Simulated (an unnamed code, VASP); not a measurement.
**CuO: VASP beside the unnamed code**

```
Cu O
1.0
     2.87950    0.00000    0.00000
     0.03907    2.87928    0.00000
     0.01750    0.01724    5.17634
Cu O
2 2
Cartesian
  0.0195 1.4396 0.0000
  1.4485 0.0086 2.5882
  2.8881 0.0177 3.8817
  0.0479 2.8788 1.2947
```

Alike in both runs: task relaxation of cell and atoms; functional r2SCAN; dispersion D3(BJ); k mesh 9 × 9 × 5; occupations fermi-dirac, width 0.05 eV; no spin polarisation.

```csv
,VASP,unnamed code
version,VASP 6.6.1,unnamed code
potentials or method,"VASP PAW PBE potentials, release 64 (Cu, O)",unnamed-code PAW
plane-wave cutoff (eV),600,500
valence electrons in the cell,34,50
```

The unnamed code gave:

```
gap on the k mesh at the Fermi level, each at its own relaxed structure (eV)  : none
relaxed volume (Å³/atom)                                                      : 10.60
relaxed length of the cell vector where the two differ most in proportion (Å) : 5.119
```

Problem. Estimate VASP's values.

Solution. gap on the k mesh at the Fermi level, each at its own relaxed structure (eV): none; relaxed volume (Å³/atom): 10.64; relaxed length of the cell vector where the two differ most in proportion (Å): 5.134.

VASP's potentials were made for PBE, not for r2SCAN. A gap of «none» marks a metal or a gap that the smearing closes. VASP's potentials hold 34 valence electrons a cell and the unnamed code's 50, so a difference there can come from the potentials and not from the codes.

Noted on the unnamed code's run: the plane-wave basis is chosen anew once the cell has moved, so the energies of steps on either side of that aren't comparable.

Time and hardware:

- unnamed code: 82 s of wall time on 2 threads of an Arm Neoverse V2, started by `dft run input.yaml --threads 2 --pin off --max-ram 5632MiB --backend cpu --events-out ev --progress --plain --runs-dir out`.

Each run was timed once on a shared host, so it is rough. The unnamed code's time covers its whole relaxation, of 6 steps. The unnamed code was a development build. These times show the scale of the cost.
